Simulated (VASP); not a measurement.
Runs of VASP 6.6.1 on Li2O. The structure is that of space group Fm-3m (No. 225), or close to it. The cells are those of the table. 

```tsv
level	potentials or basis	cell	cutoff (eV)	gap on the mesh (eV)	pressure (GPa)
r2SCAN	VASP PAW PBE potentials, release 64 (Li_sv, O)	a = 3.164 Å, angles 60.0°, 3 atoms	830	(b)	7.3
PBE	VASP PAW PBE potentials, release 64 (Li_sv, O)	a = 3.287 Å, angles 60.0°, 3 atoms	750	4.94	-1.5
PBE	VASP PAW PBE potentials, release 64 (Li_sv, O)	a = 3.399 Å, angles 60.0°, 3 atoms	750	(a)	-7.7
PBEsol	VASP PAW PBE potentials, release 64 (Li_sv, O)	a = 3.262 Å, angles 60.0°, 3 atoms	750	4.83	-1.7
PBE	VASP PAW PBE potentials, release 64 (Li_sv, O)	a = 3.262 Å, angles 60.0°, 3 atoms	750	4.99	0.4
LDA	VASP PAW LDA potentials, release 64 (Li_sv, O)	a = 3.235 Å, angles 60.0°, 3 atoms	750	4.86	-4.8
PBE	VASP PAW PBE potentials, release 64 (Li_sv, O)	a = 3.315 Å, angles 60.0°, 3 atoms	750	4.89	-3.3
PBEsol	VASP PAW PBE potentials, release 64 (Li_sv, O)	a = 3.373 Å, angles 60.0°, 3 atoms	750	4.49	-8.1
```

Alike in all rows: task single point; no spin polarisation; k mesh 8 × 8 × 8; smearing gaussian 0.02 eV.

Problem. Estimate the missing entries.

Solution. (a) 4.44; (b) 5.86.

Caveats: the PAW data sets were made with another functional, which shifts forces and pressure a little (some runs).

A k mesh can miss the band edges.

Wall-clock times with 3 atoms in the input: LDA single point, 14 s; PBE single point (4 runs), 15 to 17 s each; PBEsol single point (2 runs), 16 to 18 s each; r2SCAN single point, 79 s. They ran on one MPI rank of Intel Xeon Platinum 8259CL (Skylake/Cascade Lake). Launch command: `mpirun -np 1 vasp_std > vasp.out`. Each time covers all that its run computed. The hosts were shared with other jobs.
